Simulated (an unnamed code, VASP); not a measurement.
# Two plane-wave programs on BaTiO3

```xyz
5
Lattice="2.7583 1.5925 2.2522 -2.7583 1.5925 2.2522 0.0000 -3.1851 2.2522" Properties=species:S:1:pos:R:3 pbc="T T T"
Ba    0.0000    0.0000   -0.0387
Ti    0.0000    0.0000    3.3404
O    -1.3791    0.7962    4.4648
O     0.0000   -1.5924    4.4648
O     1.3791    0.7962    4.4648
```

Alike in both runs: task single point; functional r2SCAN; k mesh 6 × 6 × 6; occupations gaussian, width 0.02 eV; no spin polarisation.

|  | VASP | unnamed code |
| --- | --- | --- |
| version | VASP 6.6.1 | unnamed code |
| potentials or method | VASP PAW PBE potentials, release 64 (Ba_sv, Ti_sv, O) | scalar-relativistic, plane waves, PAW |
| plane-wave cutoff (eV) | 520 | 500 |
| valence electrons in the cell | 40 | 40 |

```tsv
	VASP	unnamed code	unnamed code less VASP
gap on the k mesh at the Fermi level (eV)	2.31	2.35	+0.036
least direct gap on the mesh (eV)	2.39	2.37	-0.018
pressure (GPa)	17.6	15.0	-2.62
rms of the force components (eV/Å)	0.003	0.000	-0.0030
```

VASP's potentials were made for PBE, not for r2SCAN. Atom by atom the forces differ by 0.003 eV/Å (rms over components).

Neither program's run includes spin-orbit coupling.

How long it took:

- unnamed code: 25 s of wall time on 1 thread of a virtual AMD Turin (Zen 5), started by `dft run input.yaml --threads 1 --pin off --max-ram 2560MiB --backend cpu --events-out ev --progress --plain --runs-dir out`.

Each time is that of a single run on a shared host, so it is rough. A time includes anything else that the run computed. The unnamed code was a development build. These times show the scale of the cost.
